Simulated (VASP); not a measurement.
# HgTe (P3_221) in VASP: single point with r2SCAN

Aim: the single point of HgTe with r2SCAN.

All numbers are computed with VASP 6.6.1; they aren't measurements. Logs are shortened: lines on timing, memory, paths and dates and some standing lists are left out, and cuts for length are marked.

### 1 The cell of the first run

The structure is trigonal, space group P3_221 (No. 154). The conventional cell has a = 4.668 Å, b = 4.668 Å, c = 10.391 Å, α = 90.00°, β = 90.00°, γ = 120.00°. Within 3.7 Å of Hg (site symmetry 2) lie 6 Te at 2.71 to 3.69 Å. Within 3.7 Å of Te (site symmetry 2) lie 6 Hg at 2.71 to 3.69 Å.

### 2 Single point, r2SCAN

File POSCAR:

```
HgTe
1.0
    4.6682381834      0.0000000000      0.0000000000
   -2.3341190917      4.0428128578      0.0000000000
    0.0000000000      0.0000000000     10.3912530965
Hg Te
3 3
Direct
    0.6887473652      0.6887473652      0.0000000000
    0.3112526348      0.0000000000      0.6666666667
    0.0000000000      0.3112526348      0.3333333333
    0.5119746987      0.5119746987      0.5000000000
    0.4880253013      0.0000000000      0.1666666667
    0.0000000000      0.4880253013      0.8333333333
```

File INCAR.step1:

```
SYSTEM = HgTe
PREC = Accurate
ENCUT = 550
ISMEAR = 0
SIGMA = 0.02
LREAL = .FALSE.
LASPH = .TRUE.
NELM = 120
NBANDS = 36
GGA = PE
ALGO = Normal
EDIFF = 1E-5
LWAVE = .TRUE.
LCHARG = .FALSE.
GGA_COMPAT = .FALSE.
```

File INCAR.step2:

```
SYSTEM = HgTe
PREC = Accurate
ENCUT = 550
EDIFF = 1E-6
ISMEAR = 0
SIGMA = 0.02
LREAL = .FALSE.
LASPH = .TRUE.
NELM = 120
ALGO = Normal
ISIF = 2
LWAVE = .FALSE.
LCHARG = .FALSE.
METAGGA = R2SCAN
LMIXTAU = .TRUE.
NBANDS = 36
ISTART = 1
GGA_COMPAT = .FALSE.
```

File KPOINTS:

```
Automatic mesh
0
G
  6 6 4
  0 0 0
```

Potentials or basis: VASP PAW PBE potentials, release 64 (Hg, Te).

Command:

```bash
> cat potpaw_PBE.64/Hg/POTCAR potpaw_PBE.64/Te/POTCAR > POTCAR
> cp INCAR.step1 INCAR
> mpirun -np 1 vasp_std > vasp.out
> cp INCAR.step2 INCAR
> mpirun -np 1 vasp_std > vasp.out
```

OUTCAR:

```text
SYSTEM = HgTe
   PREC = Accurate
   ENCUT = 550
   EDIFF = 1E-6
   ISMEAR = 0
   LREAL = .FALSE.
   LASPH = .TRUE.
   NELM = 120
   ISIF = 2
   METAGGA = R2SCAN
   ISTART = 1

 ion  position               nearest neighbor table
   1  0.689  0.689  0.000-   6 2.71   5 2.71   6 3.35   5 3.35   5 3.69   6 3.69
   2  0.311  0.000  0.667-   6 2.71   4 2.71   6 3.35   4 3.35   6 3.69   4 3.69
   3  0.000  0.311  0.333-   5 2.71   4 2.71   5 3.35   4 3.35   5 3.69   4 3.69
   4  0.512  0.512  0.500-   3 2.71   2 2.71   3 3.35   2 3.35   2 3.69   3 3.69
   5  0.488  0.000  0.167-   3 2.71   1 2.71   3 3.35   1 3.35   3 3.69   1 3.69
   6  0.000  0.488  0.833-   2 2.71   1 2.71   2 3.35   1 3.35   2 3.69   1 3.69

  LATTYP: Found a hexagonal cell.
 ALAT       =     4.6682381834
 C/A-ratio  =     2.2259474963

  Lattice vectors:

 A1 = (   4.6682381834,   0.0000000000,   0.0000000000)
 A2 = (  -2.3341190917,   4.0428128578,   0.0000000000)
 A3 = (   0.0000000000,   0.0000000000,  10.3912530965)

Analysis of symmetry for initial positions (statically):
=====================================================================
 Subroutine PRICEL returns:
 Original cell was already a primitive cell.

 Routine SETGRP: Setting up the symmetry group for a
 hexagonal supercell.

 Subroutine GETGRP returns: Found  6 space group operations
 (whereof  2 operations were pure point group operations)
 out of a pool of 24 trial point group operations.

The static configuration has the point symmetry C_2 .
 The point group associated with its full space group is D_3 .

Analysis of symmetry for dynamics (positions and initial velocities):
=====================================================================
 Subroutine PRICEL returns:
 Original cell was already a primitive cell.

 Routine SETGRP: Setting up the symmetry group for a
 hexagonal supercell.

 Subroutine GETGRP returns: Found  6 space group operations
 (whereof  2 operations were pure point group operations)
 out of a pool of 24 trial point group operations.

The dynamic configuration has the point symmetry C_2 .
 The point group associated with its full space group is D_3 .

 Subroutine INISYM returns: Found  6 space group operations
 (whereof  2 operations are pure point group operations),
 and found     1 'primitive' translations

----------------------------------------------------------------------------------------

                                     Primitive cell

  volume of cell :     196.1122

  direct lattice vectors                    reciprocal lattice vectors
     4.668238183  0.000000000  0.000000000     0.214213577  0.123676266  0.000000000
    -2.334119092  4.042812858  0.000000000     0.000000000  0.247352533  0.000000000
     0.000000000  0.000000000 10.391253096     0.000000000  0.000000000  0.096234784

  length of vectors
     4.668238183  4.668238183 10.391253096     0.247352533  0.247352533  0.096234784

  position of ions in fractional coordinates (direct lattice)
     0.688747365  0.688747365  0.000000000
     0.311252635  0.000000000  0.666666667
     0.000000000  0.311252635  0.333333333
     0.511974699  0.511974699  0.500000000
     0.488025301  0.000000000  0.166666667
     0.000000000  0.488025301  0.833333333

  ion indices of the primitive-cell ions
   primitive index   ion index
                 1           1
                 2           2
                 3           3
                 4           4
                 5           5
                 6           6

----------------------------------------------------------------------------------------

 KPOINTS: Automatic mesh

Automatic generation of k-mesh.
 Grid dimensions read from file:
 generate k-points for:    6    6    4

 Generating k-lattice:

  Cartesian coordinates                     Fractional coordinates (reciprocal lattice)
     0.035702263  0.020612711  0.000000000     0.166666667  0.000000000  0.000000000
     0.000000000  0.041225422  0.000000000     0.000000000  0.166666667  0.000000000
     0.000000000  0.000000000  0.024058696     0.000000000  0.000000000  0.250000000

  Length of vectors
     0.041225422  0.041225422  0.024058696

  Shift w.r.t. Gamma in fractional coordinates (k-lattice)
     0.000000000  0.000000000  0.000000000

 Subroutine IBZKPT returns following result:
 ===========================================

 Found     24 irreducible k-points:

 Following reciprocal coordinates:
            Coordinates               Weight
  0.000000  0.000000  0.000000      1.000000
  0.166667 -0.000000  0.000000      6.000000
  0.333333 -0.000000  0.000000      6.000000
  0.500000  0.000000  0.000000      3.000000
  0.166667  0.166667  0.000000      6.000000
  0.333333  0.166667  0.000000     12.000000
[... 16 lines left out ...]
  0.333333  0.166667  0.500000     12.000000
  0.333333  0.333333  0.500000      2.000000
   k-points           NKPTS =     24   k-points in BZ     NKDIM =     24   number of bands    NBANDS=     36
   number of dos      NEDOS =    301   number of ions     NIONS =      6
   total plane-waves  NPLWV = 103680
   dimension x,y,z NGX =    36 NGY =   36 NGZ =   80
   dimension x,y,z NGXF=    72 NGYF=   72 NGZF=  160
   ions per type =               3   3
   NGX,Y,Z   is equivalent  to a cutoff of  12.82, 12.82, 12.80 a.u.
   NGXF,Y,Z  is equivalent  to a cutoff of  25.64, 25.64, 25.60 a.u.
 SYSTEM =  HgTe
   PREC   = accura    normal or accurate (medium, high low for compatibility)
   ISTART =      1    job   : 0-new  1-cont  2-samecut
   ICHARG =      0    charge: 1-file 2-atom 10-const
   ISPIN  =      1    spin polarized calculation?
   LNONCOLLINEAR =      F non collinear calculations
   LSORBIT =      F    spin-orbit coupling
   LASPH  =      T    aspherical Exc in radial PAW
   ENCUT  =  550.0 eV  40.42 Ry    6.36 a.u.   8.93  8.93 19.87*2*pi/ulx,y,z
   NELM   =    120;   NELMIN=  2; NELMDL=  0     # of ELM steps
   EDIFF  = 0.1E-05   stopping-criterion for ELM
   LREAL  =      F    real-space projection
   EDIFFG = 0.1E-04   stopping-criterion for IOM
   NSW    =      0    number of steps for IOM
   IBRION =     -1    ionic relax: 0-MD 1-quasi-New 2-CG
   NFREE  =      0    steps in history (QN), initial steepest desc. (CG)
   ISIF   =      2    stress and relaxation
   ISYM   =      2    0-nonsym 1-usesym 2-fastsym
   POTIM  = 0.5000    time-step for ionic-motion
   TEBEG  =    0.0;   TEEND  =   0.0 temperature during run
   PSTRESS=    0.0 pullay stress
   NELECT =      54.0000    total number of electrons
   NUPDOWN=      -1.0000    fix difference up-down
   EMIN   =  10.00;   EMAX   =-10.00  energy-range for DOS
   EFERMI =   0.00;   METHOD = LEGACY
   ISMEAR =     0;   SIGMA  =   0.02  broadening in eV -4-tet -1-fermi 0-gaus
   EFERMI_NEDOS =   21; number of points for ismear=-14 and -15
   IALGO  =     38    algorithm
   IMIX   =      4    mixing-type and parameters
     AMIX     =   0.40;   BMIX     =  1.00
     AMIX_MAG =   1.60;   BMIX_MAG =  1.00
  volume/ion in A,a.u.               =      32.69       220.57
  Fermi-wavevector in a.u.,A,eV,Ry     =   1.065053  2.012658 15.433605  1.134338
  Thomas-Fermi vector in A             =   2.200592
   LORBIT       =      0    0 simple, 1 ext, 2 COOP (PROOUT), +10 PAW based schemes
   METAGGA = R2SCAN    functional components
   LHFCALC =     F    Hartree Fock is set to
   AEXX    =    0.0000 exact exchange contribution
   IVDW    =     0    specifies the selected vdW correction
   LEPSILON=     F    determine dielectric tensor
   LRPA    =     F    only Hartree local field effects (RPA)
 non-spin polarized calculation
 Gauss-broadening in eV      SIGMA  =   0.02
  energy-cutoff  :      550.00
  volume of cell :      196.11
 maximum number of plane-waves:      5770
   NGX = 17   NGY = 17   NGZ = 39

 number of electron      54.0000001 magnetization

 Free energy of the ion-electron system (eV)
  ---------------------------------------------------
  ext. energy  EPLUGINS =         0.00000000
  ---------------------------------------------------
  free energy    TOTEN  =      -225.26949393 eV

  energy without entropy =     -225.26949393  energy(sigma->0) =     -225.26949393

 E-fermi :   3.1023     XC(G=0):  -9.5869

 val. band max:        2.9699317064   @ k =   0.0000   0.0000   0.5000
 cond. band min:       3.8807317671   @ k =   0.0000   0.0000   0.0000
 fundamental gap:      0.9108000607
 Fermi energy:         3.1022640020

 k-point     1 :       0.0000    0.0000    0.0000
  band No.  band energies     occupation
      1      -9.2773      2.00000
      2      -8.3717      2.00000
      3      -8.3717      2.00000
      4      -4.5628      2.00000
      5      -4.5628      2.00000
      6      -4.2764      2.00000
[... 28 lines left out ...]
     35       7.9139      0.00000
     36       8.6992      0.00000

 k-point     2 :       0.1667   -0.0000    0.0000
  band No.  band energies     occupation
      1      -9.1473      2.00000
      2      -8.3563      2.00000
      3      -8.3181      2.00000
      4      -4.5908      2.00000
      5      -4.5750      2.00000
      6      -4.2605      2.00000
[... 28 lines left out ...]
     35       8.1066      0.00000
     36       8.6775      0.00000

 k-point     3 :       0.3333   -0.0000    0.0000
  band No.  band energies     occupation
      1      -8.8411      2.00000
      2      -8.3500      2.00000
      3      -8.2063      2.00000
      4      -4.5825      2.00000
      5      -4.5435      2.00000
      6      -4.2652      2.00000
[... 28 lines left out ...]
     35       8.9650      0.00000
     36       9.4311      0.00000
[... 742 lines left out ...]
 k-point    23 :       0.3333    0.1667    0.5000
  band No.  band energies     occupation
      1      -8.5827      2.00000
      2      -8.4820      2.00000
      3      -8.1027      2.00000
      4      -4.8392      2.00000
      5      -4.2302      2.00000
      6      -4.1766      2.00000
[... 28 lines left out ...]
     35       8.9875      0.00000
     36       9.6311      0.00000

 k-point    24 :       0.3333    0.3333    0.5000
  band No.  band energies     occupation
      1      -8.4554      2.00000
      2      -8.4554      2.00000
      3      -8.1456      2.00000
      4      -4.8301      2.00000
      5      -4.1681      2.00000
      6      -4.1681      2.00000
[... 28 lines left out ...]
     35       9.3315      0.00000
     36       9.3315      0.00000

------------------------ aborting loop because EDIFF is reached ----------------------------------------

  FORCE on cell =-STRESS in cart. coord.  units (eV):
  Direction    XX          YY          ZZ          XY          YZ          ZX
  --------------------------------------------------------------------------------------
  -------------------------------------------------------------------------------------
  Total        0.1809893      0.1809893      0.1727762      0.0000000      0.0000000     -0.0000000
  in kB        1.4786277      1.4786277      1.4115297      0.0000000      0.0000000     -0.0000000
  external PRESSURE =       1.4562617 kB  Pullay stress =       0.0000000 kB

 VOLUME and BASIS-vectors are now :
 -----------------------------------------------------------------------------
  energy-cutoff  :      550.00
  volume of cell :      196.11
      direct lattice vectors                 reciprocal lattice vectors
     4.668238183  0.000000000  0.000000000     0.214213577  0.123676266  0.000000000
    -2.334119092  4.042812858  0.000000000     0.000000000  0.247352533  0.000000000
     0.000000000  0.000000000 10.391253096     0.000000000  0.000000000  0.096234784

 POSITION                                       TOTAL-FORCE (eV/Angst)
 -----------------------------------------------------------------------------------
      1.60762      2.78448      0.00000        -0.001177     -0.002038     -0.000000
      1.45300      0.00000      6.92750         0.002354      0.000000      0.000000
     -0.72650      1.25834      3.46375        -0.001177      0.002038     -0.000000
      1.19501      2.06982      5.19563         0.017746      0.030738     -0.000000
      2.27822      0.00000      1.73188        -0.035493      0.000000      0.000000
     -1.13911      1.97299      8.65938         0.017746     -0.030738     -0.000000
 -----------------------------------------------------------------------------------
    total drift:                                0.000002      0.000003     -0.000000

  FREE ENERGIE OF THE ION-ELECTRON SYSTEM (eV)
  ---------------------------------------------------
  free  energy   TOTEN  =      -225.2694939264 eV

  energy  without entropy=     -225.2694939264  energy(sigma->0) =     -225.26949393
```

Wall time 7.5 min (1 thread of Oxide Virtual Turin-like, shared host); peak memory 0.41 GiB.

Results:

```
Free energy            : -225.2695 eV
Pressure               : 0.1 GPa
Largest force          : 0.035 eV/Å
Band gap on the k mesh : 0.91 eV (least direct gap 1.09 eV)
```

Forces on the atoms (eV/Å):
```
Hg  -0.001 -0.002  0.000
Hg   0.002  0.000  0.000
Hg  -0.001  0.002  0.000
Te   0.018  0.031  0.000
Te  -0.035  0.000  0.000
Te   0.018 -0.031  0.000
```

Levels at points of the mesh, in eV from the valence-band top:
```tsv
k point	band 24	band 25	band 26	band 27	band 28	band 29	band 30	band 31
(0.00, 0.00, 0.00)	-1.27	-0.19	-0.18	-0.18	0.91	2.54	2.54	3.44
(0.50, 0.00, 0.00)	-2.03	-1.32	-1.04	-0.87	1.03	1.92	2.08	2.92
(0.00, 0.00, 0.50)	-1.29	-0.27	-0.27	0.00	1.79	1.79	2.52	2.95
(0.50, 0.00, 0.50)	-2.05	-1.93	-1.03	-0.75	1.32	1.86	2.73	2.95
```

Caveat: the PAW data sets were made with another functional, which shifts forces and pressure a little; spin-orbit coupling is left out, which moves the levels of the heavy elements. A k mesh can miss the band edges.
